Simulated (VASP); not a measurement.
Wanted: the native input for a VASP 6.6.1 run.

* Task: single point
* Functional: PBEsol
* Potentials or basis: VASP PAW PBE potentials, release 64 (Ta_pv, Si)
* Cutoff: 520 eV
* k mesh: 12 × 12 × 6
* Occupations: gaussian, width 0.15 eV
* Spin: no spin polarisation
* Dipole correction: no
* Further INCAR settings: ALGO = Normal; EDIFF = 1e-06; NBANDS = 38

The structure of TaSi2 lies in POSCAR:

```
TaSi2
1.0
    4.6418380436      0.0000000000      0.0000000000
   -2.3209190218      4.0199496660      0.0000000000
    0.0000000000      0.0000000000      6.7196787534
Ta Si
3 6
Direct
    0.5000000000      0.0000000000      0.5000000000
    0.5000000000      0.5000000000      0.8333333333
    0.0000000000      0.5000000000      0.1666666667
    0.1592675430      0.3185350860      0.5000000000
    0.8407324570      0.1592675430      0.8333333333
    0.6814649140      0.8407324570      0.1666666667
    0.8407324570      0.6814649140      0.5000000000
    0.1592675430      0.8407324570      0.8333333333
    0.3185350860      0.1592675430      0.1666666667
```

This cell differs from its parent crystal: strain -0.025 along x and y, +0.025 along z.

One way to write it, as run:

INCAR

```
SYSTEM = TaSi2
ALGO = Normal
EDIFF = 1E-6
ENCUT = 520
GGA = PS
ISIF = 2
ISMEAR = 0
LASPH = .TRUE.
LCHARG = .FALSE.
LREAL = .FALSE.
LWAVE = .FALSE.
NBANDS = 38
NELM = 60
PREC = Accurate
SIGMA = 0.15
```

KPOINTS

```
k-points
0
G
  12 12 6
  0 0 0
```

Potentials or basis: VASP PAW PBE potentials, release 64 (Ta_pv, Si).

Launch:

```bash
$ cat potpaw_PBE.64/Ta_pv/POTCAR potpaw_PBE.64/Si/POTCAR > POTCAR
$ mpirun -np 1 vasp_std > vasp.out
```

It gave:

```json
{
 "Pressure": "5.2 GPa",
 "Largest force": "0.198 eV/Å",
 "Band gap on the k mesh": "zero (an odd number of electrons rules out a gap without spin polarisation)"
}
```

Caveat: the cell differs from its parent crystal (strain -0.025 along x and y, +0.025 along z); the stress differs along the axes, from -6 to 11 GPa; the PAW data sets were made with another functional, which shifts forces and pressure a little; spin-orbit coupling is left out, which moves the levels of the heavy elements; an odd number of electrons without spin polarisation forces a metal; a magnetic or distorted state may lie lower.

It took 13 min on 1 thread of Intel Xeon 8259CL, with other jobs on the host, peak memory 0.39 GiB.
